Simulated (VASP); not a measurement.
# W (P6_3/mmc) in VASP: single point with r2SCAN

Aim: the single point of W with r2SCAN.

Everything below comes from runs of VASP 6.6.1. Logs are shortened: lines on timing, memory, paths and dates and some standing lists are left out, and cuts for length are marked.

## 1. The cell of the first run

Symmetry: P6_3/mmc, No. 194, hexagonal system. Conventional cell: a = 2.750 Å, b = 2.750 Å, c = 4.942 Å, α = 90.00°, β = 90.00°, γ = 120.00°. Within 3.6 Å of W (site symmetry -6m2) lie 12 W at 2.75 to 2.94 Å.

This isn't the form of W at room conditions, which is bcc.

## 2. Single point, r2SCAN (16.18 Å³/atom)

File POSCAR:

```
W
1.0
    2.7498156148      0.0000000000      0.0000000000
   -1.3749078074      2.3814101781      0.0000000000
    0.0000000000      0.0000000000      4.9424419615
W
2
Direct
    0.3333333333      0.6666666667      0.7500000000
    0.6666666667      0.3333333333      0.2500000000
```

File INCAR.step1:

```
SYSTEM = W
PREC = Accurate
ENCUT = 550
ISMEAR = 0
SIGMA = 0.05
LREAL = .FALSE.
LASPH = .TRUE.
NELM = 120
NBANDS = 21
GGA = PE
ALGO = Normal
EDIFF = 1E-5
LWAVE = .TRUE.
LCHARG = .FALSE.
GGA_COMPAT = .FALSE.
```

File INCAR.step2:

```
SYSTEM = W
PREC = Accurate
ENCUT = 550
EDIFF = 1E-6
ISMEAR = 0
SIGMA = 0.05
LREAL = .FALSE.
LASPH = .TRUE.
NELM = 120
ALGO = Normal
ISIF = 2
LWAVE = .FALSE.
LCHARG = .FALSE.
METAGGA = R2SCAN
LMIXTAU = .TRUE.
NBANDS = 21
ISTART = 1
GGA_COMPAT = .FALSE.
```

File KPOINTS:

```
regular mesh
0
G
  18 18 8
  0 0 0
```

Potentials or basis: VASP PAW PBE potentials, release 64 (W_sv).

Command:

```console
> cat potpaw_PBE.64/W_sv/POTCAR > POTCAR
> cp INCAR.step1 INCAR
> mpirun -np 1 vasp_std > vasp.out
> cp INCAR.step2 INCAR
> mpirun -np 1 vasp_std > vasp.out
```

OUTCAR:

```text
SYSTEM = W
   PREC = Accurate
   ENCUT = 550
   EDIFF = 1E-6
   ISMEAR = 0
   LREAL = .FALSE.
   LASPH = .TRUE.
   NELM = 120
   ISIF = 2
   METAGGA = R2SCAN
   ISTART = 1

 ion  position               nearest neighbor table
   1  0.333  0.667  0.750-   2 2.94   2 2.94   2 2.94   2 2.94   2 2.94   2 2.94
   2  0.667  0.333  0.250-   1 2.94   1 2.94   1 2.94   1 2.94   1 2.94   1 2.94

  LATTYP: Found a hexagonal cell.
 ALAT       =     2.7498156148
 C/A-ratio  =     1.7973721347

  Lattice vectors:

 A1 = (   2.7498156148,   0.0000000000,   0.0000000000)
 A2 = (  -1.3749078074,   2.3814101781,   0.0000000000)
 A3 = (   0.0000000000,   0.0000000000,   4.9424419615)

Analysis of symmetry for initial positions (statically):
=====================================================================
 Subroutine PRICEL returns:
 Original cell was already a primitive cell.

 Routine SETGRP: Setting up the symmetry group for a
 hexagonal supercell.

 Subroutine GETGRP returns: Found 24 space group operations
 (whereof 12 operations were pure point group operations)
 out of a pool of 24 trial point group operations.

The static configuration has the point symmetry D_3d.
 The point group associated with its full space group is D_6h.

Analysis of symmetry for dynamics (positions and initial velocities):
=====================================================================
 Subroutine PRICEL returns:
 Original cell was already a primitive cell.

 Routine SETGRP: Setting up the symmetry group for a
 hexagonal supercell.

 Subroutine GETGRP returns: Found 24 space group operations
 (whereof 12 operations were pure point group operations)
 out of a pool of 24 trial point group operations.

The dynamic configuration has the point symmetry D_3d.
 The point group associated with its full space group is D_6h.

 Subroutine INISYM returns: Found 24 space group operations
 (whereof 12 operations are pure point group operations),
 and found     1 'primitive' translations

----------------------------------------------------------------------------------------

                                     Primitive cell

  volume of cell :      32.3653

  direct lattice vectors                    reciprocal lattice vectors
     2.749815615  0.000000000  0.000000000     0.363660747  0.209959630  0.000000000
    -1.374907807  2.381410178  0.000000000     0.000000000  0.419919260  0.000000000
     0.000000000  0.000000000  4.942441962     0.000000000  0.000000000  0.202329134

  length of vectors
     2.749815615  2.749815615  4.942441962     0.419919260  0.419919260  0.202329134

  position of ions in fractional coordinates (direct lattice)
     0.333333333  0.666666667  0.750000000
     0.666666667  0.333333333  0.250000000

  ion indices of the primitive-cell ions
   primitive index   ion index
                 1           1
                 2           2

----------------------------------------------------------------------------------------

 KPOINTS: regular mesh

Automatic generation of k-mesh.
 Grid dimensions read from file:
 generate k-points for:   18   18    8

 Generating k-lattice:

  Cartesian coordinates                     Fractional coordinates (reciprocal lattice)
     0.020203375  0.011664424  0.000000000     0.055555556  0.000000000  0.000000000
     0.000000000  0.023328848  0.000000000     0.000000000  0.055555556  0.000000000
     0.000000000  0.000000000  0.025291142     0.000000000  0.000000000  0.125000000

  Length of vectors
     0.023328848  0.023328848  0.025291142

  Shift w.r.t. Gamma in fractional coordinates (k-lattice)
     0.000000000  0.000000000  0.000000000

 Subroutine IBZKPT returns following result:
 ===========================================

 Found    185 irreducible k-points:

 Following reciprocal coordinates:
            Coordinates               Weight
  0.000000  0.000000  0.000000      1.000000
  0.055556  0.000000  0.000000      6.000000
  0.111111  0.000000  0.000000      6.000000
  0.166667  0.000000  0.000000      6.000000
  0.222222  0.000000  0.000000      6.000000
  0.277778  0.000000  0.000000      6.000000
[... 16 lines left out ...]
  0.333333  0.111111  0.000000     12.000000
  0.388889  0.111111  0.000000     12.000000
 [... further k-points ...]
   k-points           NKPTS =    185   k-points in BZ     NKDIM =    185   number of bands    NBANDS=     21
   number of dos      NEDOS =    301   number of ions     NIONS =      2
   total plane-waves  NPLWV =  23040
   dimension x,y,z NGX =    24 NGY =   24 NGZ =   40
   dimension x,y,z NGXF=    48 NGYF=   48 NGZF=   80
   ions per type =               2
   NGX,Y,Z   is equivalent  to a cutoff of  14.51, 14.51, 13.45 a.u.
   NGXF,Y,Z  is equivalent  to a cutoff of  29.02, 29.02, 26.91 a.u.
 SYSTEM =  W
   PREC   = accura    normal or accurate (medium, high low for compatibility)
   ISTART =      1    job   : 0-new  1-cont  2-samecut
   ICHARG =      0    charge: 1-file 2-atom 10-const
   ISPIN  =      1    spin polarized calculation?
   LNONCOLLINEAR =      F non collinear calculations
   LSORBIT =      F    spin-orbit coupling
   LASPH  =      T    aspherical Exc in radial PAW
   ENCUT  =  550.0 eV  40.42 Ry    6.36 a.u.   5.26  5.26  9.45*2*pi/ulx,y,z
   NELM   =    120;   NELMIN=  2; NELMDL=  0     # of ELM steps
   EDIFF  = 0.1E-05   stopping-criterion for ELM
   LREAL  =      F    real-space projection
   EDIFFG = 0.1E-04   stopping-criterion for IOM
   NSW    =      0    number of steps for IOM
   IBRION =     -1    ionic relax: 0-MD 1-quasi-New 2-CG
   NFREE  =      0    steps in history (QN), initial steepest desc. (CG)
   ISIF   =      2    stress and relaxation
   ISYM   =      2    0-nonsym 1-usesym 2-fastsym
   POTIM  = 0.5000    time-step for ionic-motion
   TEBEG  =    0.0;   TEEND  =   0.0 temperature during run
   PSTRESS=    0.0 pullay stress
   NELECT =      28.0000    total number of electrons
   NUPDOWN=      -1.0000    fix difference up-down
   EMIN   =  10.00;   EMAX   =-10.00  energy-range for DOS
   EFERMI =   0.00;   METHOD = LEGACY
   ISMEAR =     0;   SIGMA  =   0.05  broadening in eV -4-tet -1-fermi 0-gaus
   EFERMI_NEDOS =   21; number of points for ismear=-14 and -15
   IALGO  =     38    algorithm
   IMIX   =      4    mixing-type and parameters
     AMIX     =   0.40;   BMIX     =  1.00
     AMIX_MAG =   1.60;   BMIX_MAG =  1.00
  volume/ion in A,a.u.               =      16.18       109.21
  Fermi-wavevector in a.u.,A,eV,Ry     =   1.559915  2.947813 33.107548  2.433336
  Thomas-Fermi vector in A             =   2.663204
   LORBIT       =      0    0 simple, 1 ext, 2 COOP (PROOUT), +10 PAW based schemes
   METAGGA = R2SCAN    functional components
   LHFCALC =     F    Hartree Fock is set to
   AEXX    =    0.0000 exact exchange contribution
   IVDW    =     0    specifies the selected vdW correction
   LEPSILON=     F    determine dielectric tensor
   LRPA    =     F    only Hartree local field effects (RPA)
 non-spin polarized calculation
 Gauss-broadening in eV      SIGMA  =   0.05
  energy-cutoff  :      550.00
  volume of cell :       32.37
 maximum number of plane-waves:       968
 NGX is ok and might be reduce to    24

 number of electron      28.0000000 magnetization

 Free energy of the ion-electron system (eV)
  ---------------------------------------------------
  ext. energy  EPLUGINS =         0.00000000
  ---------------------------------------------------
  free energy    TOTEN  =      -101.56184085 eV

  energy without entropy =     -101.56005495  energy(sigma->0) =     -101.56094790

 E-fermi :  10.6282     XC(G=0): -14.8046

 val. band max:       10.6206036542   @ k =   0.0556   0.0556   0.5000
 cond. band min:      10.6345775974   @ k =   0.3889   0.2222   0.0000
 fundamental gap:      0.0139739431
 Fermi energy:        10.6281924114

 k-point     1 :       0.0000    0.0000    0.0000
  band No.  band energies     occupation
      1     -65.0619      2.00000
      2     -64.9791      2.00000
      3     -29.1796      2.00000
      4     -28.1796      2.00000
      5     -27.9447      2.00000
      6     -27.9447      2.00000
[... 13 lines left out ...]
     20      15.3072      0.00000
     21      19.9976      0.00000

 k-point     2 :       0.0556    0.0000    0.0000
  band No.  band energies     occupation
      1     -65.0575      2.00000
      2     -64.9759      2.00000
      3     -29.1672      2.00000
      4     -28.1806      2.00000
      5     -27.9866      2.00000
      6     -27.9559      2.00000
[... 13 lines left out ...]
     20      15.6460      0.00000
     21      19.9778      0.00000

 k-point     3 :       0.1111    0.0000    0.0000
  band No.  band energies     occupation
      1     -65.0449      2.00000
      2     -64.9666      2.00000
      3     -29.1308      2.00000
      4     -28.1841      2.00000
      5     -28.1065      2.00000
      6     -28.0116      2.00000
[... 13 lines left out ...]
     20      16.4485      0.00000
     21      19.8948      0.00000

 k-point     4 :       0.1667    0.0000    0.0000
  band No.  band energies     occupation
      1     -65.0254      2.00000
      2     -64.9525      2.00000
      3     -29.0732      2.00000
      4     -28.2885      2.00000
      5     -28.1929      2.00000
      6     -28.1911      2.00000
[... 13 lines left out ...]
     20      17.4548      0.00000
     21      19.7153      0.00000

 k-point     5 :       0.2222    0.0000    0.0000
  band No.  band energies     occupation
      1     -65.0012      2.00000
      2     -64.9354      2.00000
      3     -28.9984      2.00000
      4     -28.5085      2.00000
      5     -28.4082      2.00000
      6     -28.2033      2.00000
[... 13 lines left out ...]
     20      18.5234      0.00000
     21      19.4480      0.00000
[... 382 lines left out ...]
     20      19.2374      0.00000
     21      20.2257      0.00000

 k-point    22 :       0.2778    0.1111    0.0000
  band No.  band energies     occupation
      1     -64.9423      2.00000
      2     -64.8975      2.00000
      3     -28.9356      2.00000
      4     -28.8396      2.00000
      5     -28.7971      2.00000
      6     -28.2761      2.00000
[... 13 lines left out ...]
     20      19.3534      0.00000
     21      21.2199      0.00000

 k-point    23 :       0.3333    0.1111    0.0000
  band No.  band energies     occupation
      1     -64.9215      2.00000
      2     -64.8863      2.00000
      3     -29.0883      2.00000
      4     -28.9712      2.00000
      5     -28.7139      2.00000
      6     -28.3360      2.00000
[... 13 lines left out ...]
     20      19.9242      0.00000
     21      22.0445      0.00000

 k-point    24 :       0.3889    0.1111    0.0000
  band No.  band energies     occupation
      1     -64.9070      2.00000
      2     -64.8799      2.00000
      3     -29.1866      2.00000
      4     -29.0563      2.00000
      5     -28.6483      2.00000
      6     -28.3746      2.00000
[... 13 lines left out ...]
     20      20.1967      0.00000
     21      21.4028      0.00000

 [... further k-points ...]

------------------------ aborting loop because EDIFF is reached ----------------------------------------

  FORCE on cell =-STRESS in cart. coord.  units (eV):
  Direction    XX          YY          ZZ          XY          YZ          ZX
  --------------------------------------------------------------------------------------
  -------------------------------------------------------------------------------------
  Total        0.7276935      0.7276935      0.7222025      0.0000000      0.0000000      0.0000000
  in kB       36.0229846     36.0229846     35.7511642      0.0000000      0.0000000      0.0000000
  external PRESSURE =      35.9323778 kB  Pullay stress =       0.0000000 kB

 VOLUME and BASIS-vectors are now :
 -----------------------------------------------------------------------------
  energy-cutoff  :      550.00
  volume of cell :       32.37
      direct lattice vectors                 reciprocal lattice vectors
     2.749815615  0.000000000  0.000000000     0.363660747  0.209959630  0.000000000
    -1.374907807  2.381410178  0.000000000     0.000000000  0.419919260  0.000000000
     0.000000000  0.000000000  4.942441962     0.000000000  0.000000000  0.202329134

 POSITION                                       TOTAL-FORCE (eV/Angst)
 -----------------------------------------------------------------------------------
     -0.00000      1.58761      3.70683         0.000000      0.000000      0.000000
      1.37491      0.79380      1.23561        -0.000000     -0.000000      0.000000
 -----------------------------------------------------------------------------------
    total drift:                               -0.000000      0.000000     -0.000000

  FREE ENERGIE OF THE ION-ELECTRON SYSTEM (eV)
  ---------------------------------------------------
  free  energy   TOTEN  =      -101.5618408523 eV

  energy  without entropy=     -101.5600549513  energy(sigma->0) =     -101.56094790
```

Wall time 5.9 min (1 thread of Intel Xeon (Emerald Rapids), shared host); peak memory 0.25 GiB.

What came out:

* Free energy: -101.5618 eV
* Pressure: 3.6 GPa
* Band gap on the k mesh: zero (bands 14 and 15 overlap by 1.82 eV)

Levels at points of the mesh, in eV from the Fermi level:
```csv
k point,band 12,band 13,band 14,band 15,band 16,band 17
"(0.00, 0.00, 0.00)",-0.57,-0.43,-0.43,0.16,0.16,2.35
"(0.50, 0.00, 0.00)",-1.38,-1.02,-0.49,0.03,5.02,6.10
"(0.00, 0.00, 0.50)",-2.42,-0.36,-0.36,-0.36,-0.36,3.86
"(0.50, 0.00, 0.50)",-3.72,1.24,1.24,1.94,1.94,5.25
```

Caveat: the cell stands under pressure; the PAW data sets were made with another functional, which shifts forces and pressure a little; spin-orbit coupling is left out, which moves the levels of the heavy elements.
